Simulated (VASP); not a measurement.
Wanted: the native input for a VASP 6.6.1 run.

- Task: single point
- Functional: PBE
- Potentials or basis: VASP PAW PBE potentials, release 64 (Si, Mo_sv, B)
- Cutoff: 520 eV
- k mesh: 2 × 2 × 2
- Occupations: methfessel-paxton, width 0.1 eV
- Spin: no spin polarisation
- Dipole correction: no
- Further INCAR settings: LREAL = Auto; ALGO = Normal; EDIFF = 1e-06; NBANDS = 232

The structure of Si36BMo18 (a cell with a defect) lies in POSCAR:

```
Si36BMo18
1.0
    9.6508102900      0.0000000000      0.0000000000
    0.0000000000      9.6508102900      0.0000000000
   -3.2169367600     -3.2169367600      7.8733419800
Si Mo B
36 18 1
Direct
    0.2463166645      0.2202160582      0.1594527461
    0.1131048770      0.0871985549      0.3408331566
    0.2219028995      0.2220053779      0.6662663724
    0.1113646702      0.1114538855      0.8339664423
    0.2234727823      0.5567067702      0.1634590500
    0.1130374138      0.4735980192      0.3404859089
    0.2206183204      0.5561808175      0.6662896154
    0.1101128796      0.4445295662      0.8339487878
    0.2233962985      0.8856121962      0.1634689568
    0.1112392256      0.7784561542      0.3344655937
    0.2221295016      0.8884592508      0.6665902502
    0.1104797004      0.7796814365      0.8354623763
    0.5549777837      0.2221248000      0.1657531203
    0.4477246353      0.1099706124      0.3367888765
    0.5536793763      0.2228671539      0.6647639609
    0.4448717768      0.1112250774      0.8336353250
    0.5545564838      0.5562894989      0.1650269991
    0.4477328641      0.4486433576      0.3365701638
    0.5547922155      0.5544473740      0.6647343673
    0.4440484014      0.4464823939      0.8313862165
    0.5547100066      0.8872683000      0.1652255171
    0.4460786953      0.7786536712      0.3350099623
    0.5574360990      0.8887647547      0.6672198430
    0.4445866466      0.7759146806      0.8330090344
    0.8598587874      0.2202642026      0.1596366579
    0.7766490351      0.1098992175      0.3367590290
    0.8888453947      0.2232499880      0.6662559575
    0.7771743869      0.1127402298      0.8339111926
    0.8846888301      0.5567863116      0.1634241220
    0.7765558821      0.4486506695      0.3367708410
    0.8887166023      0.5548259856      0.6657862714
    0.7785032406      0.4446585267      0.8344217763
    0.8847381282      0.8856127698      0.1636543927
    0.7771010306      0.7787978829      0.3352075912
    0.8868917009      0.8892867330      0.6688398667
    0.7789135024      0.7785794372      0.8354862543
    0.0016345961      0.0044027574      0.0057748031
   -0.0010560133     -0.0005852756      0.5018052067
    0.0013555837      0.3336703742      0.0043148132
   -0.0002778173      0.3320439156      0.4959416230
   -0.0000833685      0.6666279031      0.0001098644
   -0.0015933955      0.6689436688      0.5012316257
    0.3342263449     -0.0012522214     -0.0008010575
    0.3345995268     -0.0008541711      0.5010084676
    0.3339404761      0.3343896612     -0.0016008450
    0.3289632572      0.3317313150      0.4944290506
    0.3327882121      0.6662257063     -0.0017588465
    0.3345464004      0.6683915287      0.5001931848
    0.6649653516     -0.0011846199      0.0000334039
    0.6671310436      0.0005939543      0.5019934368
    0.6644031350      0.3349481043     -0.0009998296
    0.6667456745      0.3334559399      0.5001040232
    0.6654738769      0.6661578609     -0.0010867050
    0.6671825565      0.6678927560      0.5013061810
    0.0833897094      0.2500996489      0.2501016728
```

These files were run (other wordings do the same):

INCAR

```
ALGO = Normal ; EDIFF = 1E-6
ENCUT = 520 ; GGA = PE
ISIF = 2 ; ISMEAR = 1
LASPH = True ; LCHARG = False
LREAL = Auto ; LUSENCCL = False
LWAVE = False ; NBANDS = 232
NELM = 60 ; PREC = Accurate
SIGMA = 0.1
```

KPOINTS

```
k-points
0
Gamma
  2 2 2
```

Potentials or basis: VASP PAW PBE potentials, release 64 (Si, Mo_sv, B).

The run is started by

```console
$ cat potpaw_PBE.64/Si/POTCAR potpaw_PBE.64/Mo_sv/POTCAR potpaw_PBE.64/B/POTCAR > POTCAR
$ mpirun -np 1 vasp_std > vasp.out
```

It gave:

```yaml
Pressure: 2.3 GPa
Largest_force: 0.017 eV/Å
Band_gap_on_the_k_mesh: zero (an odd number of electrons rules out a gap without spin polarisation)
```

Caveat: the k points lie up to 0.40 Å⁻¹ apart, too coarse for converged energies and pressures of a metal; an odd number of electrons without spin polarisation forces a metal; a magnetic or distorted state may lie lower.

Run time: 5.3 min on 1 × NVIDIA H100 80GB with 1 thread of AMD EPYC 7R13 Processor (Zen 3) (shared host), peak memory 2.2 GiB.
